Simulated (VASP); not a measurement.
# MnBr (P1) in VASP: single point with PBE+U

Aim: the single point of MnBr with PBE+U.

Program: VASP 6.6.1. These are calculated values, not measurements. Logs are shortened: lines on timing, memory, paths and dates and some standing lists are left out, and cuts for length are marked.

## (1) The cell of the first run

The typed cell holds 2 atoms: a = 3.744 Å, b = 3.783 Å, c = 6.206 Å, α = 88.79°, β = 87.48°, γ = 121.17°.

## (2) Single point, PBE+U, collinear spin, ferromagnetic start

File INCAR:

```
ALGO = Normal
EDIFF = 1E-6
ENCUT = 400
GGA = PE
GGA_COMPAT = F
ISIF = 2
ISMEAR = 1
ISPIN = 2
LASPH = T
LCHARG = F
LDAU = T
LDAUJ = 0 0
LDAUL = 2 -1
LDAUPRINT = 1
LDAUTYPE = 2
LDAUU = 5.8 0
LMAXMIX = 4
LORBIT = 11
LREAL = F
LWAVE = F
MAGMOM = 4.5 0
NBANDS = 21
NELM = 200
PREC = Accurate
SIGMA = 0.0146
```

File KPOINTS:

```
Automatic mesh
0
Gamma
  6 6 3
  0 0.5 0.5
```

File POSCAR:

```
MnBr
1.0
    3.7423440000     -0.0508180000      0.0837740000
   -1.9151820000      3.2616300000      0.0406920000
    0.1357480000      0.1545130000      6.2022470000
Mn Br
1 1
Direct
    0.0355620000      0.0285160000      0.0053150000
    0.3741280000      0.7104340000      0.2712340000
```

Potentials or basis: VASP PAW PBE potentials, release 64 (Mn_pv, Br).

Command:

```bash
> cat potpaw_PBE.64/Mn_pv/POTCAR potpaw_PBE.64/Br/POTCAR > POTCAR
> mpirun -np 1 vasp_std > vasp.out
```

OUTCAR:

```text
EDIFF = 1E-6
   ENCUT = 400
   GGA = PE
   ISIF = 2
   ISMEAR = 1
   ISPIN = 2
   LASPH = T
   LORBIT = 11
   LREAL = F
   NELM = 200
   PREC = Accurate

 ion  position               nearest neighbor table
   1  0.036  0.029  0.005-   2 2.60   2 2.73   2 2.82
   2  0.374  0.710  0.271-   1 2.60   1 2.73   1 2.82

  LATTYP: Found a triclinic cell.
 ALAT       =     3.6963937099
 B/A-ratio  =     2.4887686138
 C/A-ratio  =     1.0233126248
 COS(alpha) =     0.0041655527
 COS(beta)  =     0.4990895707
 COS(gamma) =     0.6429837114

  Lattice vectors:

 A1 = (  -1.8271620000,  -3.2108120000,  -0.1244660000)
 A2 = (  -5.7052540000,  -3.3145070000,  -6.4104870000)
 A3 = (   1.9151820000,  -3.2616300000,  -0.0406920000)

Analysis of symmetry for initial positions (statically):
=====================================================================
 Subroutine PRICEL returns:
 Original cell was already a primitive cell.

 Routine SETGRP: Setting up the symmetry group for a
 triclinic supercell.

 Subroutine GETGRP returns: Found  1 space group operations
 (whereof  1 operations were pure point group operations)
 out of a pool of  2 trial point group operations.

The static configuration has the point symmetry C_1 .

Analysis of symmetry for dynamics (positions and initial velocities):
=====================================================================
 Subroutine PRICEL returns:
 Original cell was already a primitive cell.

 Routine SETGRP: Setting up the symmetry group for a
 triclinic supercell.

 Subroutine GETGRP returns: Found  1 space group operations
 (whereof  1 operations were pure point group operations)
 out of a pool of  2 trial point group operations.

The dynamic configuration has the point symmetry C_1 .

Analysis of structural, dynamic, and magnetic symmetry:
=====================================================================
 Subroutine PRICEL returns:
 Original cell was already a primitive cell.

 Routine SETGRP: Setting up the symmetry group for a
 triclinic supercell.

 Subroutine GETGRP returns: Found  1 space group operations
 (whereof  1 operations were pure point group operations)
 out of a pool of  2 trial point group operations.

The overall configuration has the point symmetry C_1 .

 Subroutine INISYM returns: Found  1 space group operations
 (whereof  1 operations are pure point group operations),
 and found     1 'primitive' translations

----------------------------------------------------------------------------------------

                                     Primitive cell

  volume of cell :      75.0162

  direct lattice vectors                    reciprocal lattice vectors
     3.742344000 -0.050818000  0.083774000     0.269583831  0.158418580 -0.009846947
    -1.915182000  3.261630000  0.040692000     0.004374123  0.309260905 -0.007800174
     0.135748000  0.154513000  6.202247000    -0.003669978 -0.004168780  0.161416068

  length of vectors
     3.743626473  3.782566350  6.205656261     0.312839977  0.309390179  0.161511592

  position of ions in fractional coordinates (direct lattice)
     0.035562000  0.028516000  0.005315000
     0.374128000  0.710434000  0.271234000

  ion indices of the primitive-cell ions
   primitive index   ion index
                 1           1
                 2           2

[... 56 lines left out ...]
   dimension x,y,z NGX =    24 NGY =   28 NGZ =   40
   dimension x,y,z NGXF=    48 NGYF=   56 NGZF=   80
   ions per type =               1   1
   NGX,Y,Z   is equivalent  to a cutoff of  10.66, 12.31, 10.72 a.u.
   NGXF,Y,Z  is equivalent  to a cutoff of  21.32, 24.61, 21.43 a.u.
 SYSTEM =  unknown system
   PREC   = accura    normal or accurate (medium, high low for compatibility)
   ISTART =      0    job   : 0-new  1-cont  2-samecut
   ICHARG =      2    charge: 1-file 2-atom 10-const
   ISPIN  =      2    spin polarized calculation?
   LNONCOLLINEAR =      F non collinear calculations
   LSORBIT =      F    spin-orbit coupling
   LASPH  =      T    aspherical Exc in radial PAW
   ENCUT  =  400.0 eV  29.40 Ry    5.42 a.u.   6.10  6.17 10.12*2*pi/ulx,y,z
   NELM   =    200;   NELMIN=  2; NELMDL= -5     # of ELM steps
   EDIFF  = 0.1E-05   stopping-criterion for ELM
   LREAL  =      F    real-space projection
[... 7 lines left out ...]
   TEBEG  =    0.0;   TEEND  =   0.0 temperature during run
   PSTRESS=    0.0 pullay stress
   NELECT =      20.0000    total number of electrons
   NUPDOWN=      -1.0000    fix difference up-down
   EMIN   =  10.00;   EMAX   =-10.00  energy-range for DOS
   EFERMI =   0.00;   METHOD = LEGACY
   ISMEAR =     1;   SIGMA  =   0.01  broadening in eV -4-tet -1-fermi 0-gaus
   EFERMI_NEDOS =   21; number of points for ismear=-14 and -15
   IALGO  =     38    algorithm
   IMIX   =      4    mixing-type and parameters
     AMIX     =   0.40;   BMIX     =  1.00
     AMIX_MAG =   1.60;   BMIX_MAG =  1.00
  volume/ion in A,a.u.               =      37.51       253.12
  Fermi-wavevector in a.u.,A,eV,Ry     =   1.053658  1.991126 15.105136  1.110196
  Thomas-Fermi vector in A             =   2.188789
   LORBIT       =     11    0 simple, 1 ext, 2 COOP (PROOUT), +10 PAW based schemes
 LDA+U is selected, type is set to LDAUTYPE =  2
   angular momentum for each species LDAUL =     2   -1
   U (eV)           for each species LDAUU =   5.8  0.0
   J (eV)           for each species LDAUJ =   0.0  0.0
   GGA     = PE    functional components
   LHFCALC =     F    Hartree Fock is set to
   AEXX    =    0.0000 exact exchange contribution
   IVDW    =     0    specifies the selected vdW correction
   LEPSILON=     F    determine dielectric tensor
   LRPA    =     F    only Hartree local field effects (RPA)
 spin polarized calculation
 Methfessel and Paxton  Order N= 1 SIGMA  =   0.01
  energy-cutoff  :      400.00
  volume of cell :       75.02
 maximum number of plane-waves:      1374
   NGX = 13   NGY = 13   NGZ = 21

atom =   1  type =  1  l = 2

 onsite density matrix

spin component  1

  0.9450 -0.0001  0.0000 -0.0036 -0.0001
 -0.0001  0.9489 -0.0001  0.0003 -0.0038
  0.0000 -0.0001  0.9437 -0.0002 -0.0001
 -0.0036  0.0003 -0.0002  0.9495 -0.0001
 -0.0001 -0.0038 -0.0001 -0.0001  0.9457

spin component  2

  0.0144 -0.0017 -0.0001 -0.0134  0.0008
 -0.0017  0.0187 -0.0012  0.0024 -0.0097
 -0.0001 -0.0012  0.0077 -0.0010  0.0008
 -0.0134  0.0024 -0.0010  0.0270 -0.0023
  0.0008 -0.0097  0.0008 -0.0023  0.0143

 occupancies and eigenvectors

  o =  0.0054  v =  0.0000  0.0000  0.0000  0.0000  0.0000 -0.7281 -0.2652 -0.2777 -0.4701 -0.3183      0.0000  0.0000  0.0000  0.0000  0.0000  0.0000  0.0000  0.0000  0.0000  0.0000
  o =  0.0068  v =  0.0000  0.0000  0.0000  0.0000  0.0000  0.3317 -0.5650  0.1244  0.2147 -0.7135      0.0000  0.0000  0.0000  0.0000  0.0000  0.0000  0.0000  0.0000  0.0000  0.0000
  o =  0.0078  v =  0.0000  0.0000  0.0000  0.0000  0.0000  0.2663 -0.0564 -0.9496  0.1481  0.0475      0.0000  0.0000  0.0000  0.0000  0.0000  0.0000  0.0000  0.0000  0.0000  0.0000
  o =  0.0251  v =  0.0000  0.0000  0.0000  0.0000  0.0000  0.1958  0.7318 -0.0620 -0.2837 -0.5846      0.0000  0.0000  0.0000  0.0000  0.0000  0.0000  0.0000  0.0000  0.0000  0.0000
  o =  0.0369  v =  0.0000  0.0000  0.0000  0.0000  0.0000 -0.5005  0.2677 -0.0431  0.7940 -0.2133      0.0000  0.0000  0.0000  0.0000  0.0000  0.0000  0.0000  0.0000  0.0000  0.0000
  o =  0.9429  v = -0.7818 -0.2330 -0.1082 -0.4305 -0.3708  0.0000  0.0000  0.0000  0.0000  0.0000      0.0000  0.0000  0.0000  0.0000  0.0000  0.0000  0.0000  0.0000  0.0000  0.0000
  o =  0.9432  v = -0.3867  0.4971  0.1295 -0.2290  0.7309  0.0000  0.0000  0.0000  0.0000  0.0000      0.0000  0.0000  0.0000  0.0000  0.0000  0.0000  0.0000  0.0000  0.0000  0.0000
  o =  0.9437  v =  0.0447  0.0856 -0.9854 -0.0003  0.1399  0.0000  0.0000  0.0000  0.0000  0.0000      0.0000  0.0000  0.0000  0.0000  0.0000  0.0000  0.0000  0.0000  0.0000  0.0000
  o =  0.9512  v =  0.3454  0.5953  0.0092 -0.5977 -0.4110  0.0000  0.0000  0.0000  0.0000  0.0000      0.0000  0.0000  0.0000  0.0000  0.0000  0.0000  0.0000  0.0000  0.0000  0.0000
  o =  0.9518  v = -0.3435  0.5805 -0.0185  0.6364 -0.3739  0.0000  0.0000  0.0000  0.0000  0.0000      0.0000  0.0000  0.0000  0.0000  0.0000  0.0000  0.0000  0.0000  0.0000  0.0000

 number of electron      19.9999998 magnetization       5.3702375

 Free energy of the ion-electron system (eV)
  ---------------------------------------------------
  ext. energy  EPLUGINS =         0.00000000
  ---------------------------------------------------
  free energy    TOTEN  =        -8.50589251 eV

  energy without entropy =       -8.50582610  energy(sigma->0) =       -8.50587037

 E-fermi :   1.7712     XC(G=0):  -7.3840

 val. band max:        1.7680737455   @ k =   0.1667   0.0833   0.5000
 cond. band min:       1.7742497564   @ k =  -0.1667   0.2500   0.5000
 fundamental gap:      0.0061760110
 Fermi energy:         1.7711617510

 spin component 1

 k-point     1 :       0.0000    0.0833    0.1667
  band No.  band energies     occupation
      1     -50.5877      1.00000
      2     -50.5713      1.00000
      3     -50.5449      1.00000
      4     -14.7351      1.00000
      5      -5.5506      1.00000
      6      -5.4991      1.00000
[... 1145 lines left out ...]
     20      12.0267      0.00000
     21      14.4696      0.00000

 [... further k-points ...]
[... 5 lines left out ...]
  --------------------------------------------------------------------------------------
  -------------------------------------------------------------------------------------
  Total        0.3759303      0.2021623      0.3051375      0.2372710     -0.2927052     -0.3017009
  in kB        8.0290293      4.3177327      6.5170533      5.0675765     -6.2515280     -6.4436544
  external PRESSURE =       6.2879384 kB  Pullay stress =       0.0000000 kB

 VOLUME and BASIS-vectors are now :
 -----------------------------------------------------------------------------
  energy-cutoff  :      400.00
  volume of cell :       75.02
      direct lattice vectors                 reciprocal lattice vectors
     3.742344000 -0.050818000  0.083774000     0.269583831  0.158418580 -0.009846947
    -1.915182000  3.261630000  0.040692000     0.004374123  0.309260905 -0.007800174
     0.135748000  0.154513000  6.202247000    -0.003669978 -0.004168780  0.161416068

 POSITION                                       TOTAL-FORCE (eV/Angst)
 -----------------------------------------------------------------------------------
      0.07919      0.09202      0.03710         0.197342      0.182652     -0.313952
      0.07632      2.34007      1.74251        -0.197342     -0.182652      0.313952
 -----------------------------------------------------------------------------------
    total drift:                                0.000089      0.000755     -0.001733

  FREE ENERGIE OF THE ION-ELECTRON SYSTEM (eV)
  ---------------------------------------------------
  free  energy   TOTEN  =        -8.5058925109 eV

  energy  without entropy=       -8.5058261030  energy(sigma->0) =       -8.50587037

 total charge

# of ion       s       p       d       tot
------------------------------------------
    1        0.283   6.109   4.801  11.193
    2        1.619   3.256   0.017   4.892
--------------------------------------------------
tot          1.902   9.365   4.818  16.085

 magnetization (x)

# of ion       s       p       d       tot
------------------------------------------
    1        0.097   0.038   4.640   4.776
    2        0.008   0.065   0.004   0.076
--------------------------------------------------
tot          0.105   0.103   4.644   4.852
```

Wall time 86 s (1 thread of Intel Xeon (Emerald Rapids), shared host); peak memory 0.24 GiB.

What came out:

| Property | Result |
| --- | --- |
| Free energy | -8.5059 eV |
| Pressure | 0.6 GPa |
| Largest force | 0.413 eV/Å |
| Net moment | 5.37 μB per cell |
| Site moments | Mn +4.78; Br +0.08 μB |
| Valence electrons inside the program's atomic spheres | Mn 11.19; Br 4.89 |

Forces on the atoms (eV/Å):
```
Mn   0.197  0.183 -0.314
Br  -0.197 -0.183  0.314
```

Eigenvalues of the final occupation matrices:
```tsv
site	spin	trace	eigenvalues
site 1 d	1	4.73	0.94 0.94 0.94 0.95 0.95
site 1 d	2	0.08	0.01 0.01 0.01 0.03 0.04
```

The state reached can hang on the start; a lower one may exist.
